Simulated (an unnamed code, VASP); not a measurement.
# One calculation of Mn, two programs

Contents of INCAR:

```
PREC = Accurate
ENCUT = 680
EDIFF = 1E-6
ISMEAR = -1
SIGMA = 0.05
LREAL = F
LASPH = T
NELM = 200
ALGO = Normal
ISIF = 2
LWAVE = F
LCHARG = F
ISPIN = 2
MAGMOM = 5 5
LORBIT = 11
NUPDOWN = 10.0
LMAXMIX = 4
GGA = PE
NBANDS = 26
GGA_COMPAT = F
```

The input KPOINTS:

```
Automatic mesh
0
Gamma
  10 10 6
```

File POSCAR:

```
Mn
1.0
    2.4836457705      0.0000000000      0.0000000000
   -1.2418228853      2.1509003313      0.0000000000
    0.0000000000      0.0000000000      4.0261950000
Mn
2
Direct
    0.3333333333      0.6666666667      0.2500000000
    0.6666666667      0.3333333333      0.7500000000
```

input.yaml

```yaml
crystal:
  lattice:
    - [2.4836457705, 0.0, 0.0]
    - [-1.2418228853, 2.1509003313, 0.0]
    - [0.0, 0.0, 4.026195]
  atoms:
    - { symbol: Mn, position: [0.3333333333, 0.6666666667, 0.25], spin: 5.0 }
    - { symbol: Mn, position: [0.6666666667, 0.3333333333, 0.75], spin: 5.0 }
hamiltonian:
  xc: pbe
  pseudopotentials: { kind: paw }
magnetization:
  spin_polarized: true
  initial_magnetization: 10.0
  spin_locking: { lock_magnetization: hard }
kpoints:
  mp_grid: { grid: [10, 10, 6] }
scf:
  occupations: { method: fermi_dirac, width: 0.05 }
  lower_state_search: "off"
output:
  forces: true
  stress: true
  eigenvalues: true
  write_density: true
  write_potential: true
  elf: true
  volumetric_format: npy
```

Alike in both runs: task single point; functional PBE; k mesh 10 × 10 × 6; occupations fermi-dirac, width 0.05 eV; collinear spin; fixed moment 10 μB.

```csv
,VASP,unnamed code
version,VASP 6.6.1,unnamed code
potentials or method,"VASP PAW PBE potentials, release 64 (Mn_sv)",unnamed-code PAW
plane-wave cutoff (eV),680,420
valence electrons in the cell,30,30
```

```tsv
	VASP	unnamed code	unnamed code less VASP
net moment per atom (μB)	5.00	5.00	0.000
size of the moment on the site where the two differ most (μB)	4.17	4.36	+0.195
```

Site moments also hang on the region over which each program counts them.

How long it took:

|  | VASP | unnamed code |
| --- | --- | --- |
| wall time | not given | 1.9 s |
| run on | 1 core | 2 threads |
| processor | AMD EPYC 7R43 (Zen 3) | Arm Neoverse V2 |
| launch command | `mpirun -np 1 vasp_std > vasp.out` | `dft run input.yaml --threads 2 --pin off --max-ram 5632MiB --backend cpu --events-out ev --progress --plain --runs-dir out` |

Each time is that of a single run on a host shared with other jobs, which can slow it. A time includes anything else that the run computed. The unnamed code was a development build. These times show the scale of the cost.
